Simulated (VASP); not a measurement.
## Nb2PdSe5: single point with PBE

The system is Nb2PdSe5.

```xyz
8
Lattice="-2.6527 3.1536 5.3225 2.6527 -3.1536 5.3225 2.6527 3.1536 -5.3225" Properties=species:S:1:pos:R:3 pbc="T T T"
Nb    0.0000    0.0000    0.0000
Nb    0.0000    3.1536    0.0000
Pd    0.0000    0.0000    5.3225
Se    2.6527    1.5631    3.3007
Se    2.6527    1.5631   -3.3007
Se    0.0000    1.5906    2.0218
Se    0.0000    1.5906    8.6232
Se    2.6527    0.0000    0.0000
```

The cell was generated, and may not be a known phase.

```
Program             : VASP 6.6.1
Task                : single point
Functional          : PBE
Potentials or basis : VASP PAW PBE potentials, release 64 (Nb_sv, Pd, Se)
Cutoff              : 520 eV
k mesh              : 3 × 3 × 3
Occupations         : gaussian, width 0.15 eV
Spin                : no spin polarisation
```

```json
{
  "Pressure": "0.2 GPa",
  "Largest force": "0.034 eV/Å",
  "Band gap on the k mesh": "zero (bands 33 and 34 overlap by 0.31 eV)"
}
```

Forces on the atoms (eV/Å):
```
Nb   0.000  0.000  0.000
Nb   0.000  0.000  0.000
Pd   0.000  0.000  0.000
Se   0.000 -0.028  0.019
Se   0.000 -0.028 -0.019
Se   0.000  0.028 -0.019
Se   0.000  0.028  0.019
Se   0.000  0.000  0.000
```

Stress tensor (GPa, compression positive):
```
 0.05  0.00  0.00
 0.00 -0.20  0.00
 0.00  0.00  0.62
```

Levels at points of the mesh, in eV from the Fermi level:
```
           k point  band 30  band 31  band 32  band 33  band 34  band 35  band 36  band 37
(0.00, 0.00, 0.00)    -0.63    -0.25    -0.08     0.07     0.08     0.23     0.30     0.84
```

It took 3.7 min on 1 thread of Intel Xeon 8259CL (shared host), peak memory 0.37 GiB.

Caveat: the k points lie up to 0.44 Å⁻¹ apart.
